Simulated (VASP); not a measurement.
# MoS2 in VASP: single point with PBEsol

Aim: the single point of MoS2 with PBEsol.

Everything below comes from runs of VASP 6.6.1. Logs are shortened: lines on timing, memory, paths and dates and some standing lists are left out, and cuts for length are marked.

**1. The cell of the first run**

The cell holds a sheet with vacuum, 3 atoms: a = 3.141 Å, b = 3.141 Å, c = 30.040 Å, α = 90.00°, β = 90.00°, γ = 120.00°.

**2. Single point, PBEsol**

INCAR reads:

```
PREC = Accurate
ENCUT = 400
EDIFF = 1E-6
ISMEAR = 0
SIGMA = 0.03
LREAL = False
LASPH = True
NELM = 120
ALGO = Normal
ISIF = 2
LWAVE = False
LCHARG = False
LDIPOL = True
IDIPOL = 3
DIPOL = 0.5 0.5 0.285
GGA = PS
NBANDS = 20
GGA_COMPAT = False
NELMDL = -8
```

KPOINTS reads:

```
Automatic mesh
0
Gamma
  12 12 1
```

POSCAR reads:

```
MoS2
1.0
    3.1406558268      0.0000000000      0.0000000000
   -1.5703279134      2.7198877305      0.0000000000
    0.0000000000      0.0000000000     30.0399999981
S Mo
2 1
Direct
    0.6666666667      0.3333333333      0.2330742899
    0.6666666667      0.3333333333      0.3368325011
    0.3333333333      0.6666666667      0.2849533955
```

Potentials or basis: VASP PAW PBE potentials, release 64 (S, Mo_sv).

On the command line:

```bash
$ cat potpaw_PBE.64/S/POTCAR potpaw_PBE.64/Mo_sv/POTCAR > POTCAR
$ mpirun -np 1 vasp_std > vasp.out
```

OUTCAR:

```text
PREC = Accurate
   ENCUT = 400
   EDIFF = 1E-6
   ISMEAR = 0
   LREAL = False
   LASPH = True
   NELM = 120
   ISIF = 2
   GGA = PS
   NELMDL = -8

 ion  position               nearest neighbor table
   1  0.667  0.333  0.233-   3 2.39   3 2.39   3 2.39
   2  0.667  0.333  0.337-   3 2.39   3 2.39   3 2.39
   3  0.333  0.667  0.285-   1 2.39   2 2.39   1 2.39   2 2.39   1 2.39   2 2.39

  LATTYP: Found a hexagonal cell.
 ALAT       =     3.1406558268
 C/A-ratio  =     9.5648812397

  Lattice vectors:

 A1 = (   3.1406558268,   0.0000000000,   0.0000000000)
 A2 = (  -1.5703279134,   2.7198877305,   0.0000000000)
 A3 = (   0.0000000000,   0.0000000000,  30.0399999981)

Analysis of symmetry for initial positions (statically):
=====================================================================
 Subroutine PRICEL returns:
 Original cell was already a primitive cell.

 Routine SETGRP: Setting up the symmetry group for a
 hexagonal supercell.

 Subroutine GETGRP returns: Found 12 space group operations
 (whereof  6 operations were pure point group operations)
 out of a pool of 24 trial point group operations.

The static configuration has the point symmetry C_3v.
 The point group associated with its full space group is D_3h.

Analysis of symmetry for dynamics (positions and initial velocities):
=====================================================================
 Subroutine PRICEL returns:
 Original cell was already a primitive cell.

 Routine SETGRP: Setting up the symmetry group for a
 hexagonal supercell.

 Subroutine GETGRP returns: Found 12 space group operations
 (whereof  6 operations were pure point group operations)
 out of a pool of 24 trial point group operations.

The dynamic configuration has the point symmetry C_3v.
 The point group associated with its full space group is D_3h.

 Subroutine INISYM returns: Found 12 space group operations
 (whereof  6 operations are pure point group operations),
 and found     1 'primitive' translations

----------------------------------------------------------------------------------------

                                     Primitive cell

  volume of cell :     256.6086

  direct lattice vectors                    reciprocal lattice vectors
     3.140655827  0.000000000  0.000000000     0.318404835  0.183831117  0.000000000
    -1.570327913  2.719887730  0.000000000     0.000000000  0.367662234  0.000000000
     0.000000000  0.000000000 30.039999998     0.000000000  0.000000000  0.033288948

  length of vectors
     3.140655827  3.140655827 30.039999998     0.367662234  0.367662234  0.033288948

  position of ions in fractional coordinates (direct lattice)
     0.666666667  0.333333333  0.233074290
     0.666666667  0.333333333  0.336832501
     0.333333333  0.666666667  0.284953395

  ion indices of the primitive-cell ions
   primitive index   ion index
                 1           1
                 2           2
                 3           3

----------------------------------------------------------------------------------------

 KPOINTS: Automatic mesh

Automatic generation of k-mesh.
 Grid dimensions read from file:
 generate k-points for:   12   12    1

 Generating k-lattice:

  Cartesian coordinates                     Fractional coordinates (reciprocal lattice)
     0.026533736  0.015319260  0.000000000     0.083333333  0.000000000  0.000000000
     0.000000000  0.030638520  0.000000000     0.000000000  0.083333333  0.000000000
     0.000000000  0.000000000  0.033288948     0.000000000  0.000000000  1.000000000

  Length of vectors
     0.030638520  0.030638520  0.033288948

  Shift w.r.t. Gamma in fractional coordinates (k-lattice)
     0.000000000  0.000000000  0.000000000

 Subroutine IBZKPT returns following result:
 ===========================================

 Found     19 irreducible k-points:

 Following reciprocal coordinates:
            Coordinates               Weight
  0.000000  0.000000  0.000000      1.000000
  0.083333  0.000000  0.000000      6.000000
  0.166667  0.000000  0.000000      6.000000
  0.250000  0.000000  0.000000      6.000000
  0.333333  0.000000  0.000000      6.000000
  0.416667  0.000000  0.000000      6.000000
[... 11 lines left out ...]
  0.333333  0.250000  0.000000     12.000000
  0.333333  0.333333  0.000000      2.000000
   k-points           NKPTS =     19   k-points in BZ     NKDIM =     19   number of bands    NBANDS=     20
   number of dos      NEDOS =    301   number of ions     NIONS =      3
   total plane-waves  NPLWV =  78400
   dimension x,y,z NGX =    20 NGY =   20 NGZ =  196
   dimension x,y,z NGXF=    40 NGYF=   40 NGZF=  392
   ions per type =               2   1
   NGX,Y,Z   is equivalent  to a cutoff of  10.59, 10.59, 10.85 a.u.
   NGXF,Y,Z  is equivalent  to a cutoff of  21.17, 21.17, 21.69 a.u.
 SYSTEM =  unknown system
   PREC   = accura    normal or accurate (medium, high low for compatibility)
   ISTART =      0    job   : 0-new  1-cont  2-samecut
   ICHARG =      2    charge: 1-file 2-atom 10-const
   ISPIN  =      1    spin polarized calculation?
   LNONCOLLINEAR =      F non collinear calculations
   LSORBIT =      F    spin-orbit coupling
   LASPH  =      T    aspherical Exc in radial PAW
   ENCUT  =  400.0 eV  29.40 Ry    5.42 a.u.   5.12  5.12 48.99*2*pi/ulx,y,z
   NELM   =    120;   NELMIN=  2; NELMDL= -8     # of ELM steps
   EDIFF  = 0.1E-05   stopping-criterion for ELM
   LREAL  =      F    real-space projection
   EDIFFG = 0.1E-04   stopping-criterion for IOM
   NSW    =      0    number of steps for IOM
   IBRION =     -1    ionic relax: 0-MD 1-quasi-New 2-CG
   NFREE  =      0    steps in history (QN), initial steepest desc. (CG)
   ISIF   =      2    stress and relaxation
   ISYM   =      2    0-nonsym 1-usesym 2-fastsym
   POTIM  = 0.5000    time-step for ionic-motion
   TEBEG  =    0.0;   TEEND  =   0.0 temperature during run
   PSTRESS=    0.0 pullay stress
   NELECT =      26.0000    total number of electrons
   NUPDOWN=      -1.0000    fix difference up-down
   EMIN   =  10.00;   EMAX   =-10.00  energy-range for DOS
   EFERMI =   0.00;   METHOD = LEGACY
   ISMEAR =     0;   SIGMA  =   0.03  broadening in eV -4-tet -1-fermi 0-gaus
   EFERMI_NEDOS =   21; number of points for ismear=-14 and -15
   IALGO  =     38    algorithm
   IMIX   =      4    mixing-type and parameters
     AMIX     =   0.40;   BMIX     =  1.00
     AMIX_MAG =   1.60;   BMIX_MAG =  1.00
  volume/ion in A,a.u.               =      85.54       577.23
  Fermi-wavevector in a.u.,A,eV,Ry     =   0.763207  1.442252  7.925183  0.582485
  Thomas-Fermi vector in A             =   1.862838
   LORBIT       =      0    0 simple, 1 ext, 2 COOP (PROOUT), +10 PAW based schemes
   GGA     = PS    functional components
   LHFCALC =     F    Hartree Fock is set to
   AEXX    =    0.0000 exact exchange contribution
   IVDW    =     0    specifies the selected vdW correction
   LEPSILON=     F    determine dielectric tensor
   LRPA    =     F    only Hartree local field effects (RPA)
 non-spin polarized calculation
 Gauss-broadening in eV      SIGMA  =   0.03
  energy-cutoff  :      400.00
  volume of cell :      256.61
 maximum number of plane-waves:      4686
   NGX = 11   NGY = 11   NGZ = 97

 dipolmoment           0.000000      0.000000     -0.000006 electrons x Angstroem

 number of electron      26.0000005 magnetization

 dipolmoment           0.000000      0.000000      0.000004 electrons x Angstroem

 Free energy of the ion-electron system (eV)
  ---------------------------------------------------
  ext. energy  EPLUGINS =         0.00000000
  ---------------------------------------------------
  free energy    TOTEN  =       -23.42293043 eV

  energy without entropy =      -23.42293043  energy(sigma->0) =      -23.42293043

 E-fermi :  -2.9691     XC(G=0):  -2.6015

 val. band max:       -3.2935171338   @ k =   0.3333   0.3333   0.0000
 cond. band min:      -1.4823358110   @ k =   0.3333   0.3333   0.0000
 fundamental gap:      1.8111813228
 Fermi energy:        -2.9690701471

 k-point     1 :       0.0000    0.0000    0.0000
  band No.  band energies     occupation
      1     -63.9872      2.00000
      2     -38.2026      2.00000
      3     -37.9382      2.00000
      4     -37.9382      2.00000
      5     -17.5146      2.00000
      6     -16.1539      2.00000
[... 12 lines left out ...]
     19       2.3489      0.00000
     20       2.7049      0.00000

 k-point     2 :       0.0833    0.0000    0.0000
  band No.  band energies     occupation
      1     -63.9842      2.00000
      2     -38.1966      2.00000
      3     -37.9678      2.00000
      4     -37.9449      2.00000
      5     -17.4048      2.00000
      6     -16.1089      2.00000
[... 12 lines left out ...]
     19       2.4887      0.00000
     20       2.8564      0.00000

 k-point     3 :       0.1667    0.0000    0.0000
  band No.  band energies     occupation
      1     -63.9759      2.00000
      2     -38.1805      2.00000
      3     -38.0490      2.00000
      4     -37.9632      2.00000
      5     -17.0920      2.00000
      6     -15.9813      2.00000
[... 12 lines left out ...]
     19       2.8977      0.00000
     20       3.2809      0.00000

 k-point     4 :       0.2500    0.0000    0.0000
  band No.  band energies     occupation
      1     -63.9645      2.00000
      2     -38.1584      2.00000
      3     -38.1582      2.00000
      4     -37.9883      2.00000
      5     -16.6274      2.00000
      6     -15.7932      2.00000
[... 12 lines left out ...]
     19       3.5382      0.00000
     20       3.9712      0.00000

 k-point     5 :       0.3333    0.0000    0.0000
  band No.  band energies     occupation
      1     -63.9531      2.00000
      2     -38.2656      2.00000
      3     -38.1362      2.00000
      4     -38.0133      2.00000
      5     -16.1028      2.00000
      6     -15.5857      2.00000
[... 12 lines left out ...]
     19       4.2315      0.00000
     20       4.6866      0.00000

 k-point     6 :       0.4167    0.0000    0.0000
  band No.  band energies     occupation
      1     -63.9447      2.00000
      2     -38.3429      2.00000
      3     -38.1199      2.00000
      4     -38.0314      2.00000
      5     -15.6617      2.00000
      6     -15.4180      2.00000
[... 12 lines left out ...]
     19       4.4917      0.00000
     20       4.7538      0.00000

 k-point     7 :       0.5000    0.0000    0.0000
  band No.  band energies     occupation
      1     -63.9417      2.00000
      2     -38.3710      2.00000
      3     -38.1138      2.00000
      4     -38.0379      2.00000
      5     -15.4832      2.00000
      6     -15.3526      2.00000
[... 12 lines left out ...]
     19       4.6002      0.00000
     20       5.0556      0.00000
[... 162 lines left out ...]
 k-point    15 :       0.3333    0.1667    0.0000
  band No.  band energies     occupation
      1     -63.9417      2.00000
      2     -38.3172      2.00000
      3     -38.1140      2.00000
      4     -38.0945      2.00000
      5     -15.5070      2.00000
      6     -15.3328      2.00000
[... 12 lines left out ...]
     19       5.4306      0.00000
     20       5.4420      0.00000

 k-point    16 :       0.4167    0.1667    0.0000
  band No.  band energies     occupation
      1     -63.9390      2.00000
      2     -38.3358      2.00000
      3     -38.1088      2.00000
      4     -38.1062      2.00000
      5     -15.3507      2.00000
      6     -15.2697      2.00000
[... 12 lines left out ...]
     19       5.9470      0.00000
     20       5.9704      0.00000

 k-point    17 :       0.2500    0.2500    0.0000
  band No.  band energies     occupation
      1     -63.9417      2.00000
      2     -38.2917      2.00000
      3     -38.1209      2.00000
      4     -38.1140      2.00000
      5     -15.5148      2.00000
      6     -15.3261      2.00000
[... 12 lines left out ...]
     19       5.1683      0.00000
     20       5.4655      0.00000

 k-point    18 :       0.3333    0.2500    0.0000
  band No.  band energies     occupation
      1     -63.9375      2.00000
      2     -38.2969      2.00000
      3     -38.1641      2.00000
      4     -38.1058      2.00000
      5     -15.2741      2.00000
      6     -15.2188      2.00000
[... 12 lines left out ...]
     19       5.0016      0.00000
     20       6.0875      0.00000

 k-point    19 :       0.3333    0.3333    0.0000
  band No.  band energies     occupation
      1     -63.9360      2.00000
      2     -38.2645      2.00000
      3     -38.2147      2.00000
      4     -38.1028      2.00000
      5     -15.1873      2.00000
      6     -15.1732      2.00000
[... 12 lines left out ...]
     19       4.3406      0.00000
     20       6.3811      0.00000

------------------------ aborting loop because EDIFF is reached ----------------------------------------

 vacuum level on the upper side and lower side of the slab       (xc-potential included)        -0.007        -0.007

  FORCE on cell =-STRESS in cart. coord.  units (eV):
  Direction    XX          YY          ZZ          XY          YZ          ZX
  --------------------------------------------------------------------------------------
  -------------------------------------------------------------------------------------
  Total       -0.0900047     -0.0900047     -0.1074608     -0.0000000      0.0000000      0.0000000
  in kB       -0.5619586     -0.5619586     -0.6709485     -0.0000000      0.0000000      0.0000000
  external PRESSURE =      -0.5982886 kB  Pullay stress =       0.0000000 kB

 VOLUME and BASIS-vectors are now :
 -----------------------------------------------------------------------------
  energy-cutoff  :      400.00
  volume of cell :      256.61
      direct lattice vectors                 reciprocal lattice vectors
     3.140655827  0.000000000  0.000000000     0.318404835  0.183831117  0.000000000
    -1.570327913  2.719887730  0.000000000     0.000000000  0.367662234  0.000000000
     0.000000000  0.000000000 30.039999998     0.000000000  0.000000000  0.033288948

 POSITION                                       TOTAL-FORCE (eV/Angst)
 -----------------------------------------------------------------------------------
      1.57033      0.90663      7.00155         0.000000     -0.000000     -0.002068
      1.57033      0.90663     10.11845         0.000000      0.000000      0.002068
     -0.00000      1.81326      8.56000        -0.000000      0.000000     -0.000000
 -----------------------------------------------------------------------------------
    total drift:                                0.000001     -0.000000      0.000062

  FREE ENERGIE OF THE ION-ELECTRON SYSTEM (eV)
  ---------------------------------------------------
  free  energy   TOTEN  =       -23.4229304340 eV

  energy  without entropy=      -23.4229304340  energy(sigma->0) =      -23.42293043

 vacuum level on the upper side and lower side of the slab         2.638         2.638
```

Run time: 72 s. Hardware: 1 thread of Intel Xeon 8481C, shared host; peak memory 0.29 GiB.

What came out:

| Item | Value |
| --- | --- |
| Free energy | -23.4229 eV |
| Band gap on the k mesh | 1.81 eV |

Forces on the atoms (eV/Å):
```
S    0.000  0.000 -0.002
S    0.000  0.000  0.002
Mo   0.000  0.000  0.000
```

Caveat: the PAW data sets were made with another functional, which shifts forces and pressure a little.
